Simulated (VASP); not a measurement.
# Bi2Te3 (P-1) in VASP: a series of runs

The runs below take Bi2Te3 through electric field gradients, with PBEsol.

Everything below comes from runs of VASP 6.6.1. Logs are shortened: lines on timing, memory, paths and dates and some standing lists are left out, and cuts for length are marked.

### Step 1. The cell of the first run

The typed cell holds 5 atoms: a = 10.513 Å, b = 10.465 Å, c = 10.452 Å, α = 24.10°, β = 24.26°, γ = 24.14°.

### Step 2. Electric field gradients, PBEsol (equal xy, yz and zx shear strains of +1 %)

INCAR reads:

```
ALGO = Normal
EDIFF = 1E-8
ENCUT = 520
GGA = PS
ISIF = 2
ISMEAR = -1
KPAR = 4
LASPH = T
LCHARG = F
LEFG = T
LREAL = F
LWAVE = F
NBANDS = 32
NELM = 60
PREC = Accurate
SIGMA = 0.08
```

KPOINTS reads:

```
k-points
0
Gamma
  7 7 7
```

POSCAR reads:

```
Bi2Te3
1.0
    2.2501595557      1.3279228155     10.1829656501
   -2.1358415611      1.3059928099     10.1610356445
    0.0381670554     -2.4814305754     10.1530087054
Bi Te
2 3
Direct
    0.4000000000      0.4000000000      0.4000000000
    0.6000000000      0.6000000000      0.6000000000
    0.0000000000      0.0000000000      0.0000000000
    0.2095000000      0.2095000000      0.2095000000
    0.7905000000      0.7905000000      0.7905000000
```

Potentials or basis: VASP PAW PBE potentials, release 64 (Bi_d, Te).

Started as:

```
> cat potpaw_PBE.64/Bi_d/POTCAR potpaw_PBE.64/Te/POTCAR > POTCAR
> mpirun -np 4 vasp_std > vasp.out
```

OUTCAR:

```text
EDIFF = 1E-8
   ENCUT = 520
   GGA = PS
   ISIF = 2
   ISMEAR = -1
   LASPH = T
   LREAL = F
   NELM = 60
   PREC = Accurate

 ion  position               nearest neighbor table
   1  0.400  0.400  0.400-   5 3.06   5 3.07   5 3.09   3 3.23   3 3.24   3 3.26
   2  0.600  0.600  0.600-   4 3.06   4 3.07   4 3.09   3 3.23   3 3.24   3 3.26
   3  0.000  0.000  0.000-   2 3.23   1 3.23   1 3.24   2 3.24   2 3.26   1 3.26
   4  0.209  0.209  0.209-   2 3.06   2 3.07   2 3.09   5 3.62   5 3.64   5 3.66
   5  0.791  0.791  0.791-   1 3.06   1 3.07   1 3.09   4 3.62   4 3.64   4 3.66

  LATTYP: Found a triclinic cell.
 ALAT       =     4.3670303177
 B/A-ratio  =     1.0043692043
 C/A-ratio  =     2.3933691463
 COS(alpha) =     0.0073214362
 COS(beta)  =     0.2059359528
 COS(gamma) =     0.4934652004

  Lattice vectors:

 A1 = (   2.1740086165,  -3.7874233853,  -0.0080269391)
 A2 = (   4.3860011168,   0.0219300056,   0.0219300056)
 A3 = (   0.0381670554,  -2.4814305754,  10.1530087054)

Analysis of symmetry for initial positions (statically):
=====================================================================
 Subroutine PRICEL returns:
 Original cell was already a primitive cell.

 Routine SETGRP: Setting up the symmetry group for a
 triclinic supercell.

 Subroutine GETGRP returns: Found  2 space group operations
 (whereof  2 operations were pure point group operations)
 out of a pool of  2 trial point group operations.

The static configuration has the point symmetry S_2 .

Analysis of symmetry for dynamics (positions and initial velocities):
=====================================================================
 Subroutine PRICEL returns:
 Original cell was already a primitive cell.

 Routine SETGRP: Setting up the symmetry group for a
 triclinic supercell.

 Subroutine GETGRP returns: Found  2 space group operations
 (whereof  2 operations were pure point group operations)
 out of a pool of  2 trial point group operations.

The dynamic configuration has the point symmetry S_2 .

 Subroutine INISYM returns: Found  2 space group operations
 (whereof  2 operations are pure point group operations),
 and found     1 'primitive' translations

[... 149 lines left out ...]

 val. band max:        6.0669923745   @ k =   0.0000   0.0000   0.0000
 cond. band min:       6.2904895560   @ k =   0.0000   0.0000   0.0000
 fundamental gap:      0.2234971815
 Fermi energy:         6.1915959502

 k-point     1 :       0.0000    0.0000    0.0000
  band No.  band energies     occupation
      1     -17.0486      2.00000
      2     -17.0473      2.00000
      3     -17.0472      2.00000
      4     -17.0459      2.00000
      5     -17.0386      2.00000
      6     -17.0373      2.00000
[... 829 lines left out ...]
     31      10.9421      0.00000
     32      11.3882      0.00000

 [... further k-points ...]

------------------------ aborting loop because EDIFF is reached ----------------------------------------

  FORCE on cell =-STRESS in cart. coord.  units (eV):
  Direction    XX          YY          ZZ          XY          YZ          ZX
  --------------------------------------------------------------------------------------
  -------------------------------------------------------------------------------------
  Total       -0.2240624     -0.7724628     -0.8199840     -0.0592735     -0.5618982     -0.2941709
  in kB       -2.1198636     -7.3083027     -7.7579021     -0.5607893     -5.3161419     -2.7831629
  external PRESSURE =      -5.7286895 kB  Pullay stress =       0.0000000 kB

 VOLUME and BASIS-vectors are now :
 -----------------------------------------------------------------------------
  energy-cutoff  :      520.00
  volume of cell :      169.34
      direct lattice vectors                 reciprocal lattice vectors
     2.250159556  1.327922816 10.182965650     0.227191387  0.130343806  0.031002424
    -2.135841561  1.305992810 10.161035645    -0.228827537  0.132612557  0.033271175
     0.038167055 -2.481430575 10.153008705     0.001146721 -0.263445791  0.034101595

 POSITION                                       TOTAL-FORCE (eV/Angst)
 -----------------------------------------------------------------------------------
      0.06099      0.06099     12.19880         0.013895      0.026423      0.035246
      0.09149      0.09149     18.29821        -0.013895     -0.026423     -0.035246
      0.00000      0.00000      0.00000         0.000000     -0.000000     -0.000000
      0.03195      0.03195      6.38912         0.034152      0.065083      0.096754
      0.12054      0.12054     24.10789        -0.034152     -0.065083     -0.096754
 -----------------------------------------------------------------------------------
    total drift:                               -0.000000     -0.000000     -0.000000

  FREE ENERGIE OF THE ION-ELECTRON SYSTEM (eV)
  ---------------------------------------------------
  free  energy   TOTEN  =       -20.2887671991 eV

  energy  without entropy=      -20.2870187417  energy(sigma->0) =      -20.28789297

 Electric field gradients (V/A^2)
---------------------------------------------------------------------
 ion       V_xx      V_yy      V_zz      V_xy      V_xz      V_yz
---------------------------------------------------------------------
   1     -23.503    -2.838    26.341     0.149     8.859    17.914
   2     -23.503    -2.838    26.341     0.149     8.859    17.914
   3     -46.448   -46.131    92.579     6.743     5.355     6.055
   4      -6.660    -4.907    11.567     4.905     6.289     7.056
   5      -6.660    -4.907    11.567     4.905     6.289     7.056
---------------------------------------------------------------------

 Electric field gradients after diagonalization (V/A^2)
 (convention: |V_zz| > |V_xx| > |V_yy|)
----------------------------------------------------------------------
 ion       V_xx      V_yy      V_zz     asymmetry (V_yy - V_xx)/ V_zz
----------------------------------------------------------------------
   1     -25.529   -10.425    35.954       0.420
   2     -25.529   -10.425    35.954       0.420
   3     -53.036   -40.036    93.071       0.140
   4     -10.772    -5.904    16.676       0.292
   5     -10.772    -5.904    16.676       0.292
----------------------------------------------------------------------

           NMR quadrupolar parameters

 Cq : quadrupolar parameter    Cq=e*Q*V_zz/h
 eta: asymmetry parameters     (V_yy - V_xx)/ V_zz
 Q  : nuclear electric quadrupole moment in mb (millibarn)
----------------------------------------------------------------------
 ion       Cq(MHz)       eta       Q (mb)
----------------------------------------------------------------------
   1       0.087       0.420       1.000
   2       0.087       0.420       1.000
   3       0.225       0.140       1.000
   4       0.040       0.292       1.000
   5       0.040       0.292       1.000
----------------------------------------------------------------------
```

stdout:

```text
POSCAR found type information on POSCAR BiTe
 POSCAR found :  2 types and       5 ions
 scaLAPACK will be used
 -----------------------------------------------------------------------------
|                                                                             |
|                                                                             |
|     You enforced a specific xc type in the INCAR file but a different       |
|     I HOPE YOU KNOW WHAT YOU ARE DOING!                                     |
|                                                                             |
 -----------------------------------------------------------------------------

 LDA part: xc-table for (Slater+PW92), standard interpolation
 POSCAR, INCAR and KPOINTS ok, starting setup
 FFT: planning ... GRIDC
 FFT: planning ... GRID_SOFT
 FFT: planning ... GRID
 WAVECAR not read
 entering main loop
ion   1
     0.0000690     0.0315479     0.0027969     0.2993836     0.0200429     0.0124025
     0.0000950     0.0315479     0.0027969     0.2993836     0.0200429     0.0124025
     0.0001308     0.0315479     0.0027969     0.2993835     0.0200429     0.0124025
     0.0001801     0.0315479     0.0027969     0.2993835     0.0200429     0.0124025
[... 45 lines left out ...]
     0.0000585    -4.4812939    -6.4943566    -9.2113797    -5.7686215     0.8282666
     0.0000806    -4.4807572    -6.4936325    -9.2098653    -5.7679572     0.8281904
     0.0001110    -4.4799068    -6.4924871    -9.2074392    -5.7669057     0.8280702
     0.0001528    -4.4785652    -6.4906831    -9.2035682    -5.7652486     0.8278816
```

Wall time 41 min (4 MPI ranks of Intel Xeon Platinum 8375C at 2.90GHz (Ice Lake), shared host); peak memory 1.5 GiB.

What came out:

```
Free energy                             : -20.2888 eV
Pressure                                : -0.6 GPa
Largest force                           : 0.122 eV/Å
Band gap on the k mesh                  : 0.22 eV
Largest electric field gradient by atom : Bi +36.0; Te +93.1, +16.7 (each value once) V/Å²
```

Forces in eV/Å, atoms in the order of the input:
```
Bi   0.014  0.026  0.035
Bi  -0.014 -0.026 -0.035
Te   0.000  0.000  0.000
Te   0.034  0.065  0.097
Te  -0.034 -0.065 -0.097
```

Stress tensor (GPa, compression positive):
```
-0.21 -0.06 -0.28
-0.06 -0.73 -0.53
-0.28 -0.53 -0.78
```

Levels at points of the mesh, in eV from the valence-band top:
```
           k point  band 22  band 23  band 24  band 25  band 26  band 27
(0.00, 0.00, 0.00)    -0.87    -0.84     0.00     0.22     0.61     0.66
```

Electric field gradients, principal values (V/Å²):
```csv
atom,least,middle,greatest (by size)
1 Bi,-10.425,-25.529,35.954
2 Bi,-10.425,-25.529,35.954
3 Te,-40.036,-53.036,93.071
4 Te,-5.904,-10.772,16.676
5 Te,-5.904,-10.772,16.676
```

Caveat: the cell differs from its parent crystal (equal xy, yz and zx shear strains of +1 %); without QUAD_EFG the Cq values of the log hold for a quadrupole moment of 1 mb, not for the nuclei; the PAW data sets were made with another functional, which shifts forces and pressure a little; spin-orbit coupling is left out, which moves the levels of the heavy elements. A k mesh can miss the band edges.

### Step 3. Electric field gradients, PBEsol (equal xy, yz and zx shear strains of -1 %)

INCAR reads:

```
PREC = Accurate ; ENCUT = 520
EDIFF = 1E-8 ; ISMEAR = -1
SIGMA = 0.08 ; LREAL = False
LASPH = True ; NELM = 100
ALGO = Normal ; ISIF = 2
LWAVE = False ; LCHARG = False
GGA = PS ; LEFG = True
NBANDS = 32 ; KPAR = 4
```

KPOINTS reads:

```
Automatic mesh
0
Gamma
  7 7 7
```

POSCAR, as its differences from that of step 2:

```diff
@@ -2,5 +2,5 @@
 1.0
-    2.2501595557      1.3279228155     10.1829656501
-   -2.1358415611      1.3059928099     10.1610356445
-    0.0381670554     -2.4814305754     10.1530087054
+    2.1358415611      1.2043361099     10.1483743499
+   -2.2501595557      1.2262661155     10.1703043555
+   -0.0381670554     -2.5830872754     10.1783312946
 Bi Te
```

Potentials or basis: VASP PAW PBE potentials, release 64 (Bi_d, Te).

Started as:

```
> cat potpaw_PBE.64/Bi_d/POTCAR potpaw_PBE.64/Te/POTCAR > POTCAR
> mpirun -np 4 vasp_std > vasp.out
```

OUTCAR:

```text
PREC = Accurate
   ENCUT = 520
   EDIFF = 1E-8
   ISMEAR = -1
   LREAL = False
   LASPH = True
   NELM = 100
   ISIF = 2
   GGA = PS

 ion  position               nearest neighbor table
   1  0.400  0.400  0.400-   5 3.06   5 3.08   5 3.08   3 3.23   3 3.25   3 3.26
   2  0.600  0.600  0.600-   4 3.06   4 3.08   4 3.08   3 3.23   3 3.25   3 3.26
   3  0.000  0.000  0.000-   2 3.23   1 3.23   2 3.25   1 3.25   2 3.26   1 3.26
   4  0.209  0.209  0.209-   2 3.06   2 3.08   2 3.08   5 3.62   5 3.64   5 3.66
   5  0.791  0.791  0.791-   1 3.06   1 3.08   1 3.08   4 3.62   4 3.64   4 3.66

  LATTYP: Found a triclinic cell.
 ALAT       =     7.5969666932
 B/A-ratio  =     0.5798385326
 C/A-ratio  =     1.5018576713
 COS(alpha) =     0.0010346982
 COS(beta)  =     0.2270001974
 COS(gamma) =     0.8672748744

  Lattice vectors:

 A1 = (   0.0379838838,  -7.5967767762,   0.0379838838)
 A2 = (   2.2119925003,  -3.8093533909,   0.0080269391)
 A3 = (  -4.4241681722,  -2.5611572698,  10.2002613002)

Analysis of symmetry for initial positions (statically):
[... 1051 lines left out ...]
      0.00000      0.00000      0.00000        -0.000000      0.000000      0.000000
     -0.03195     -0.03195      6.38912        -0.033021     -0.066189      0.096461
     -0.12054     -0.12054     24.10789         0.033021      0.066189     -0.096461
 -----------------------------------------------------------------------------------
    total drift:                               -0.000000     -0.000000     -0.000000

  FREE ENERGIE OF THE ION-ELECTRON SYSTEM (eV)
  ---------------------------------------------------
  free  energy   TOTEN  =       -20.2887490962 eV

  energy  without entropy=      -20.2870020260  energy(sigma->0) =      -20.28787556

 Electric field gradients (V/A^2)
---------------------------------------------------------------------
 ion       V_xx      V_yy      V_zz      V_xy      V_xz      V_yz
---------------------------------------------------------------------
   1      -2.707   -23.628    26.334    -0.316    -8.731   -18.000
   2      -2.707   -23.628    26.334    -0.316    -8.731   -18.000
   3     -46.031   -46.546    92.576    -6.772    -5.353    -6.164
   4      -4.748    -6.815    11.563    -4.897    -6.261    -7.132
   5      -4.748    -6.815    11.563    -4.897    -6.261    -7.132
---------------------------------------------------------------------

 Electric field gradients after diagonalization (V/A^2)
 (convention: |V_zz| > |V_xx| > |V_yy|)
----------------------------------------------------------------------
 ion       V_xx      V_yy      V_zz     asymmetry (V_yy - V_xx)/ V_zz
----------------------------------------------------------------------
   1     -29.779    -4.209    33.988       0.752
   2     -29.779    -4.209    33.988       0.752
   3     -53.520   -39.512    93.033       0.151
   4     -14.269    -0.784    15.053       0.896
   5     -14.269    -0.784    15.053       0.896
----------------------------------------------------------------------

           NMR quadrupolar parameters

 Cq : quadrupolar parameter    Cq=e*Q*V_zz/h
 eta: asymmetry parameters     (V_yy - V_xx)/ V_zz
 Q  : nuclear electric quadrupole moment in mb (millibarn)
----------------------------------------------------------------------
 ion       Cq(MHz)       eta       Q (mb)
----------------------------------------------------------------------
   1       0.082       0.752       1.000
   2       0.082       0.752       1.000
   3       0.225       0.151       1.000
   4       0.036       0.896       1.000
   5       0.036       0.896       1.000
----------------------------------------------------------------------
```

OSZICAR:

```text
N       E                     dE             d eps       ncg     rms          rms(c)
DAV:   1     0.432732376564E+03    0.43273E+03   -0.21583E+04 11008   0.145E+03
DAV:   2     0.263246856004E+02   -0.40641E+03   -0.39076E+03 11416   0.377E+02
DAV:   3    -0.185929155903E+02   -0.44918E+02   -0.42802E+02 14280   0.137E+02
DAV:   4    -0.204703490763E+02   -0.18774E+01   -0.18706E+01 12320   0.297E+01
DAV:   5    -0.205609866622E+02   -0.90638E-01   -0.90630E-01 16224   0.657E+00    0.781E+00
DAV:   6    -0.202900984559E+02    0.27089E+00   -0.32998E-01 15056   0.461E+00    0.564E+00
DAV:   7    -0.202906488973E+02   -0.55044E-03   -0.19971E-01 13920   0.204E+00    0.100E+00
DAV:   8    -0.202891126787E+02    0.15362E-02   -0.27808E-02 12392   0.983E-01    0.514E-01
DAV:   9    -0.202886378585E+02    0.47482E-03   -0.28531E-03 13680   0.367E-01    0.326E-01
DAV:  10    -0.202887456388E+02   -0.10778E-03   -0.80474E-04 11824   0.153E-01    0.580E-02
DAV:  11    -0.202887473506E+02   -0.17118E-05   -0.43875E-05 13432   0.445E-02    0.280E-02
DAV:  12    -0.202887497613E+02   -0.24107E-05   -0.20052E-05 14856   0.189E-02    0.192E-02
DAV:  13    -0.202887492255E+02    0.53583E-06   -0.16745E-06 12440   0.665E-03    0.354E-03
DAV:  14    -0.202887492486E+02   -0.23150E-07   -0.48045E-07 13048   0.322E-03    0.169E-03
DAV:  15    -0.202887491429E+02    0.10573E-06   -0.92368E-08 10672   0.148E-03    0.121E-03
DAV:  16    -0.202887491126E+02    0.30300E-07   -0.78640E-09  8200   0.773E-04    0.164E-04
DAV:  17    -0.202887490931E+02    0.19447E-07   -0.43853E-09  6080   0.398E-04    0.862E-05
DAV:  18    -0.202887490962E+02   -0.31150E-08   -0.70118E-10  6080   0.224E-04
   1 F= -.20288749E+02 E0= -.20287876E+02  d E =-.174707E-02
```

stdout:

```text
POSCAR found type information on POSCAR BiTe
 POSCAR found :  2 types and       5 ions
 scaLAPACK will be used
 -----------------------------------------------------------------------------
|                                                                             |
|                                                                             |
|     You enforced a specific xc type in the INCAR file but a different       |
|     I HOPE YOU KNOW WHAT YOU ARE DOING!                                     |
|                                                                             |
 -----------------------------------------------------------------------------

 LDA part: xc-table for (Slater+PW92), standard interpolation
 POSCAR, INCAR and KPOINTS ok, starting setup
 FFT: planning ... GRIDC
 FFT: planning ... GRID_SOFT
 FFT: planning ... GRID
 WAVECAR not read
 entering main loop
ion   1
     0.0000690    -0.0319587    -0.0027524     0.2993683    -0.0207341    -0.0123791
     0.0000950    -0.0319587    -0.0027524     0.2993683    -0.0207341    -0.0123791
     0.0001308    -0.0319587    -0.0027524     0.2993683    -0.0207341    -0.0123791
     0.0001801    -0.0319587    -0.0027524     0.2993683    -0.0207341    -0.0123791
[... 45 lines left out ...]
     0.0000585     4.4741911     6.5651591    -9.2086496     5.7421608    -0.9720734
     0.0000806     4.4736551     6.5644271    -9.2071355     5.7414980    -0.9719811
     0.0001110     4.4728058     6.5632693    -9.2047099     5.7404487    -0.9718355
     0.0001528     4.4714659     6.5614457    -9.2008398     5.7387949    -0.9716070
```

It took 23 min on 4 MPI ranks of Oxide Virtual Turin-like, shared host; peak memory 1.5 GiB.

Results:

| Item | Value |
| --- | --- |
| Free energy | -20.2887 eV |
| Pressure | -0.6 GPa |
| Largest force | 0.122 eV/Å |
| Band gap on the k mesh | 0.22 eV |
| Largest electric field gradient by atom | Bi +34.0; Te +93.0, +15.1 (each value once) V/Å² |

Forces on the atoms (eV/Å):
```
Bi  -0.014 -0.027  0.035
Bi   0.014  0.027 -0.035
Te   0.000  0.000  0.000
Te  -0.033 -0.066  0.096
Te   0.033  0.066 -0.096
```

Electric field gradients, principal values (V/Å²):
```csv
atom,least,middle,greatest (by size)
1 Bi,-4.209,-29.779,33.988
2 Bi,-4.209,-29.779,33.988
3 Te,-39.512,-53.520,93.033
4 Te,-0.784,-14.269,15.053
5 Te,-0.784,-14.269,15.053
```

Caveat: the cell differs from its parent crystal (equal xy, yz and zx shear strains of -1 %); without QUAD_EFG the Cq values of the log hold for a quadrupole moment of 1 mb, not for the nuclei; the PAW data sets were made with another functional, which shifts forces and pressure a little; spin-orbit coupling is left out, which moves the levels of the heavy elements.
